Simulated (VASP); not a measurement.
# Cu (Fm-3m) in VASP: notebook

Runs on Cu. Level: PBE. Tasks: single point.

All numbers are computed with VASP 6.6.1; they aren't measurements. Logs are shortened: lines on timing, memory, paths and dates and some standing lists are left out, and cuts for length are marked.

**1. The cell of the first run**

Symmetry: Fm-3m, No. 225, cubic system. Conventional cell: a = 3.582 Å, b = 3.582 Å, c = 3.582 Å, α = 90.00°, β = 90.00°, γ = 90.00°. Within 3.3 Å of Cu (site symmetry m-3m) lie 12 Cu at 2.53 Å.

**2. Single point, PBE**

INCAR

```
SYSTEM = Cu
  PREC = Accurate
  ENCUT = 600
  EDIFF = 1E-6
  ISMEAR = 0
  SIGMA = 0.1
  LREAL = .FALSE.
  LASPH = .TRUE.
  NELM = 120
  ALGO = Normal
  ISIF = 2
  LWAVE = .FALSE.
  LCHARG = .TRUE.
  GGA = PE
  LELF = .TRUE.
  LVHAR = .TRUE.
  NBANDS = 12
  GGA_COMPAT = .FALSE.
```

KPOINTS

```
Automatic mesh
0
G
  26 26 26
  0 0 0
```

POSCAR

```
Cu
1.0
    0.0000000000      1.7909550000      1.7909550000
    1.7909550000      0.0000000000      1.7909550000
    1.7909550000      1.7909550000      0.0000000000
Cu
1
Direct
    0.0000000000      0.0000000000      0.0000000000
```

Potentials or basis: VASP PAW PBE potentials, release 64 (Cu).

Run with:

```sh
cat potpaw_PBE.64/Cu/POTCAR > POTCAR
mpirun -np 1 vasp_std > vasp.out
```

OUTCAR:

```text
SYSTEM = Cu
   PREC = Accurate
   ENCUT = 600
   EDIFF = 1E-6
   ISMEAR = 0
   LREAL = .FALSE.
   LASPH = .TRUE.
   NELM = 120
   ISIF = 2
   GGA = PE

 ion  position               nearest neighbor table
   1  0.000  0.000  0.000-

  LATTYP: Found a face centered cubic cell.
 ALAT       =     3.5819100000

  Lattice vectors:

 A1 = (   0.0000000000,   1.7909550000,   1.7909550000)
 A2 = (   1.7909550000,   0.0000000000,   1.7909550000)
 A3 = (   1.7909550000,   1.7909550000,   0.0000000000)

Analysis of symmetry for initial positions (statically):
=====================================================================
 Subroutine PRICEL returns:
 Original cell was already a primitive cell.

 Routine SETGRP: Setting up the symmetry group for a
 face centered cubic supercell.

 Subroutine GETGRP returns: Found 48 space group operations
 (whereof 48 operations were pure point group operations)
 out of a pool of 48 trial point group operations.

The static configuration has the point symmetry O_h .

Analysis of symmetry for dynamics (positions and initial velocities):
=====================================================================
 Subroutine PRICEL returns:
 Original cell was already a primitive cell.

 Routine SETGRP: Setting up the symmetry group for a
 face centered cubic supercell.

 Subroutine GETGRP returns: Found 48 space group operations
 (whereof 48 operations were pure point group operations)
 out of a pool of 48 trial point group operations.

The dynamic configuration has the point symmetry O_h .

 Subroutine INISYM returns: Found 48 space group operations
 (whereof 48 operations are pure point group operations),
 and found     1 'primitive' translations

----------------------------------------------------------------------------------------

                                     Primitive cell

  volume of cell :      11.4890

  direct lattice vectors                    reciprocal lattice vectors
     0.000000000  1.790955000  1.790955000    -0.279180661  0.279180661  0.279180661
     1.790955000  0.000000000  1.790955000     0.279180661 -0.279180661  0.279180661
     1.790955000  1.790955000  0.000000000     0.279180661  0.279180661 -0.279180661

  length of vectors
     2.532792851  2.532792851  2.532792851     0.483555089  0.483555089  0.483555089

  position of ions in fractional coordinates (direct lattice)
     0.000000000  0.000000000  0.000000000

  ion indices of the primitive-cell ions
   primitive index   ion index
                 1           1

----------------------------------------------------------------------------------------

[... 81 lines left out ...]
   NUPDOWN=      -1.0000    fix difference up-down
   EMIN   =  10.00;   EMAX   =-10.00  energy-range for DOS
   EFERMI =   0.00;   METHOD = LEGACY
   ISMEAR =     0;   SIGMA  =   0.10  broadening in eV -4-tet -1-fermi 0-gaus
   EFERMI_NEDOS =   21; number of points for ismear=-14 and -15
   IALGO  =     38    algorithm
   IMIX   =      4    mixing-type and parameters
     AMIX     =   0.40;   BMIX     =  1.00
     AMIX_MAG =   1.60;   BMIX_MAG =  1.00
  volume/ion in A,a.u.               =      11.49        77.53
  Fermi-wavevector in a.u.,A,eV,Ry     =   1.613533  3.049134 35.422593  2.603487
  Thomas-Fermi vector in A             =   2.708587
   LORBIT       =      0    0 simple, 1 ext, 2 COOP (PROOUT), +10 PAW based schemes
   GGA     = PE    functional components
   LHFCALC =     F    Hartree Fock is set to
   AEXX    =    0.0000 exact exchange contribution
   IVDW    =     0    specifies the selected vdW correction
   LEPSILON=     F    determine dielectric tensor
   LRPA    =     F    only Hartree local field effects (RPA)
 non-spin polarized calculation
 Gauss-broadening in eV      SIGMA  =   0.10
  energy-cutoff  :      600.00
  volume of cell :       11.49
 maximum number of plane-waves:       392
   NGX = 11   NGY = 11   NGZ = 11

 number of electron      11.0000011 magnetization

 Free energy of the ion-electron system (eV)
  ---------------------------------------------------
  ext. energy  EPLUGINS =         0.00000000
  ---------------------------------------------------
  free energy    TOTEN  =        -3.71871404 eV

  energy without entropy =       -3.71734640  energy(sigma->0) =       -3.71803022

 E-fermi :   7.9505     XC(G=0): -12.8868

 val. band max:        7.9467195996   @ k =   0.5000   0.3462   0.1538
 cond. band min:       7.9514129785   @ k =   0.5000   0.1154   0.0000
 fundamental gap:      0.0046933788
 Fermi energy:         7.9505222574

 k-point     1 :       0.0000    0.0000    0.0000
  band No.  band energies     occupation
      1      -1.6309      2.00000
      2       4.8198      2.00000
      3       4.8198      2.00000
      4       4.8198      2.00000
      5       5.6778      2.00000
      6       5.6778      2.00000
      7      30.7470      0.00000
      8      33.6075      0.00000
      9      33.6075      0.00000
     10      33.6075      0.00000
     11      36.1247      0.00000
     12      36.1247      0.00000
[... 331 lines left out ...]
 k-point    24 :       0.3846    0.0385    0.0000
  band No.  band energies     occupation
      1       2.2611      2.00000
      2       4.8393      2.00000
      3       4.8816      2.00000
      4       5.1046      2.00000
      5       6.1419      2.00000
      6       6.1538      2.00000
      7      15.1477      0.00000
      8      29.3037      0.00000
      9      29.4988      0.00000
     10      31.1324      0.00000
     11      34.1558      0.00000
     12      35.4454      0.00000

 [... further k-points ...]

------------------------ aborting loop because EDIFF is reached ----------------------------------------

  FORCE on cell =-STRESS in cart. coord.  units (eV):
  Direction    XX          YY          ZZ          XY          YZ          ZX
  --------------------------------------------------------------------------------------
  -------------------------------------------------------------------------------------
  Total        0.4878846      0.4878846      0.4878846     -0.0000000     -0.0000000      0.0000000
  in kB       68.0367656     68.0367656     68.0367656     -0.0000000     -0.0000000      0.0000000
  external PRESSURE =      68.0367656 kB  Pullay stress =       0.0000000 kB

 VOLUME and BASIS-vectors are now :
 -----------------------------------------------------------------------------
  energy-cutoff  :      600.00
  volume of cell :       11.49
      direct lattice vectors                 reciprocal lattice vectors
     0.000000000  1.790955000  1.790955000    -0.279180661  0.279180661  0.279180661
     1.790955000  0.000000000  1.790955000     0.279180661 -0.279180661  0.279180661
     1.790955000  1.790955000  0.000000000     0.279180661  0.279180661 -0.279180661

 POSITION                                       TOTAL-FORCE (eV/Angst)
 -----------------------------------------------------------------------------------
      0.00000      0.00000      0.00000         0.000000     -0.000000      0.000000
 -----------------------------------------------------------------------------------
    total drift:                                0.000000      0.000000      0.000000

  FREE ENERGIE OF THE ION-ELECTRON SYSTEM (eV)
  ---------------------------------------------------
  free  energy   TOTEN  =        -3.7187140418 eV

  energy  without entropy=       -3.7173463972  energy(sigma->0) =       -3.71803022
```

OSZICAR:

```text
N       E                     dE             d eps       ncg     rms          rms(c)
DAV:   1     0.461397479122E+02    0.46140E+02   -0.59216E+03 13472   0.173E+03
DAV:   2    -0.313674119260E+01   -0.49276E+02   -0.45375E+02 12620   0.218E+02
DAV:   3    -0.462349622573E+01   -0.14868E+01   -0.14724E+01 14404   0.430E+01
DAV:   4    -0.463318167122E+01   -0.96854E-02   -0.96839E-02 13972   0.304E+00
DAV:   5    -0.463326682684E+01   -0.85156E-04   -0.85154E-04 14608   0.289E-01    0.772E+00
DAV:   6    -0.407827980954E+01    0.55499E+00   -0.14118E+01 14684   0.728E+01    0.375E+00
DAV:   7    -0.373217227090E+01    0.34611E+00   -0.21742E+00 14644   0.284E+01    0.609E-01
DAV:   8    -0.372011871037E+01    0.12054E-01   -0.44013E-03 13880   0.880E-01    0.283E-01
DAV:   9    -0.371871306623E+01    0.14056E-02   -0.85408E-03 15428   0.164E+00    0.295E-02
DAV:  10    -0.371871513660E+01   -0.20704E-05   -0.40197E-05 18132   0.106E-01    0.735E-03
DAV:  11    -0.371871397457E+01    0.11620E-05   -0.50778E-07 10388   0.132E-02    0.273E-04
DAV:  12    -0.371871404178E+01   -0.67207E-07   -0.70632E-08  7272   0.299E-03
   1 F= -.37187140E+01 E0= -.37180302E+01  d E =-.136764E-02
```

stdout:

```text
POSCAR found type information on POSCAR Cu
 POSCAR found :  1 types and       1 ions
 scaLAPACK will be used
 LDA part: xc-table for (Slater+PW92), standard interpolation
 POSCAR, INCAR and KPOINTS ok, starting setup
 FFT: planning ... GRIDC
 FFT: planning ... GRID_SOFT
 FFT: planning ... GRID
 WAVECAR not read
 entering main loop
```

Wall time 54 s (1 thread of Intel Xeon 8481C, shared host); peak memory 0.19 GiB.

Results:

```yaml
Free_energy: -3.7187 eV
Pressure: 6.8 GPa
Band_gap_on_the_k_mesh: zero (an odd number of electrons rules out a gap without spin polarisation)
```

Caveat: the cell stands under pressure.

**3. Single point, PBE**

INCAR

```
PREC = Accurate ; ENCUT = 600
EDIFF = 1E-6 ; ISMEAR = 0
SIGMA = 0.1 ; LREAL = False
LASPH = True ; NELM = 120
ALGO = Normal ; ISIF = 2
LWAVE = False ; LCHARG = False
GGA = PE ; NBANDS = 12
GGA_COMPAT = False
```

KPOINTS

```
Automatic mesh
0
Gamma
  20 20 20
```

POSCAR is that of step 2.

Potentials or basis: VASP PAW PBE potentials, release 64 (Cu).

Run with:

```sh
cat potpaw_PBE.64/Cu/POTCAR > POTCAR
mpirun -np 1 vasp_std > vasp.out
```

OUTCAR:

```text
PREC = Accurate
   ENCUT = 600
   EDIFF = 1E-6
   ISMEAR = 0
   LREAL = False
   LASPH = True
   NELM = 120
   ISIF = 2
   GGA = PE

 ion  position               nearest neighbor table
   1  0.000  0.000  0.000-

  LATTYP: Found a face centered cubic cell.
 ALAT       =     3.5819100000

  Lattice vectors:

 A1 = (   0.0000000000,   1.7909550000,   1.7909550000)
 A2 = (   1.7909550000,   0.0000000000,   1.7909550000)
 A3 = (   1.7909550000,   1.7909550000,   0.0000000000)

Analysis of symmetry for initial positions (statically):
=====================================================================
 Subroutine PRICEL returns:
 Original cell was already a primitive cell.

 Routine SETGRP: Setting up the symmetry group for a
 face centered cubic supercell.

 Subroutine GETGRP returns: Found 48 space group operations
 (whereof 48 operations were pure point group operations)
 out of a pool of 48 trial point group operations.

The static configuration has the point symmetry O_h .

Analysis of symmetry for dynamics (positions and initial velocities):
=====================================================================
 Subroutine PRICEL returns:
[... 167 lines left out ...]
      4       4.8207      2.00000
      5       5.6789      2.00000
      6       5.6789      2.00000
      7      30.7469      0.00000
      8      33.6075      0.00000
      9      33.6075      0.00000
     10      33.6075      0.00000
     11      36.1249      0.00000
     12      36.1249      0.00000
[... 331 lines left out ...]
 k-point    24 :      -0.3500    0.0500    0.0000
  band No.  band energies     occupation
      1       2.2383      2.00000
      2       4.8470      2.00000
      3       4.8887      2.00000
      4       5.0158      2.00000
      5       6.0074      2.00000
      6       6.2992      2.00000
      7      15.3794      0.00000
      8      28.0428      0.00000
      9      30.4221      0.00000
     10      31.5577      0.00000
     11      33.7968      0.00000
     12      35.5835      0.00000

 [... further k-points ...]

------------------------ aborting loop because EDIFF is reached ----------------------------------------

  FORCE on cell =-STRESS in cart. coord.  units (eV):
  Direction    XX          YY          ZZ          XY          YZ          ZX
  --------------------------------------------------------------------------------------
  -------------------------------------------------------------------------------------
  Total        0.4878645      0.4878645      0.4878645      0.0000000      0.0000000      0.0000000
  in kB       68.0339603     68.0339603     68.0339603      0.0000000      0.0000000      0.0000000
  external PRESSURE =      68.0339603 kB  Pullay stress =       0.0000000 kB

 VOLUME and BASIS-vectors are now :
 -----------------------------------------------------------------------------
  energy-cutoff  :      600.00
  volume of cell :       11.49
      direct lattice vectors                 reciprocal lattice vectors
     0.000000000  1.790955000  1.790955000    -0.279180661  0.279180661  0.279180661
     1.790955000  0.000000000  1.790955000     0.279180661 -0.279180661  0.279180661
     1.790955000  1.790955000  0.000000000     0.279180661  0.279180661 -0.279180661

 POSITION                                       TOTAL-FORCE (eV/Angst)
 -----------------------------------------------------------------------------------
      0.00000      0.00000      0.00000        -0.000000     -0.000000      0.000000
 -----------------------------------------------------------------------------------
    total drift:                                0.000000      0.000000      0.000000

  FREE ENERGIE OF THE ION-ELECTRON SYSTEM (eV)
  ---------------------------------------------------
  free  energy   TOTEN  =        -3.7189501467 eV

  energy  without entropy=       -3.7176719704  energy(sigma->0) =       -3.71831106
```

OSZICAR:

```text
N       E                     dE             d eps       ncg     rms          rms(c)
DAV:   1     0.453924629480E+02    0.45392E+02   -0.59842E+03  6796   0.173E+03
DAV:   2    -0.311435993777E+01   -0.48507E+02   -0.44964E+02  6344   0.218E+02
DAV:   3    -0.462353737881E+01   -0.15092E+01   -0.14943E+01  7084   0.430E+01
DAV:   4    -0.463277971055E+01   -0.92423E-02   -0.92410E-02  7064   0.301E+00
DAV:   5    -0.463286411447E+01   -0.84404E-04   -0.84402E-04  7316   0.291E-01    0.771E+00
DAV:   6    -0.407782782246E+01    0.55504E+00   -0.14110E+01  7320   0.726E+01    0.375E+00
DAV:   7    -0.373251859721E+01    0.34531E+00   -0.21734E+00  7336   0.284E+01    0.617E-01
DAV:   8    -0.372026441021E+01    0.12254E-01   -0.44605E-03  7140   0.832E-01    0.273E-01
DAV:   9    -0.371894824542E+01    0.13162E-02   -0.79507E-03  7792   0.158E+00    0.281E-02
DAV:  10    -0.371895139561E+01   -0.31502E-05   -0.33395E-05  8940   0.945E-02    0.791E-03
DAV:  11    -0.371895004172E+01    0.13539E-05   -0.75411E-07  5128   0.166E-02    0.230E-04
DAV:  12    -0.371895014668E+01   -0.10496E-06   -0.66686E-08  3652   0.295E-03
   1 F= -.37189501E+01 E0= -.37183111E+01  d E =-.127818E-02
```

It took 18 s on 1 thread of Intel Xeon 8481C, shared host; peak memory 0.16 GiB.

Results:

```
Free energy            : -3.7190 eV
Pressure               : 6.8 GPa
Band gap on the k mesh : zero (an odd number of electrons rules out a gap without spin polarisation)
```

Caveat: the cell stands under pressure.

[end of part 1 of 2]

The gap in the log of VASP goes by the Fermi energy; the results here count the filled bands.